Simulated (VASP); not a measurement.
Input of a VASP 6.6.1 run:

File INCAR:

```
ALGO = Normal ; EDIFF = 1E-6
ENCUT = 600 ; GGA = PE
GGA_COMPAT = False ; ISIF = 2
ISMEAR = -1 ; LASPH = True
LCHARG = False ; LREAL = False
LWAVE = False ; NBANDS = 19
NELM = 120 ; PREC = Accurate
SIGMA = 0.02
```

File KPOINTS:

```
k-points
0
Gamma
  8 8 8
```

The input POSCAR:

```
Ca2C
1.0
    0.0000000000      3.0541201813      3.1395885182
    3.0541201813      0.0000000000      3.1395885182
    3.0541201813      3.0541201813      0.0000000000
C Ca
1 2
Direct
    0.0000000000      0.0000000000      0.0000000000
    0.2500000000      0.2500000000      0.2500000000
    0.7500000000      0.7500000000      0.7500000000
```

Potentials or basis: VASP PAW PBE potentials, release 64 (C, Ca_sv).

The run is started by

```bash
$ cat potpaw_PBE.64/C/POTCAR potpaw_PBE.64/Ca_sv/POTCAR > POTCAR
$ mpirun -np 1 vasp_std > vasp.out
```

Question: What does it give for the band gap on the k mesh?

Answer: 0.01 eV.

Question: Predict the pressure.

Answer: 3.7 GPa.

Stress tensor (GPa, compression positive):
```
4.95 0.00 0.00
0.00 4.95 0.00
0.00 0.00 1.07
```

Caveat: the cell differs from its parent crystal (epitaxial xy strain -2.4%); the cell stands under pressure; the smearing spreads over this small gap; the structure was generated, so it needn't be the stable form of Ca2C; semilocal functionals underestimate gaps, and a narrow one can read as zero. A k mesh can miss the band edges.

Time and hardware: the PBE single point behind this (3 atoms in its input) took 91 s of wall time on one MPI rank of Intel Xeon 8481C. The host was shared with other jobs, which can slow a run.
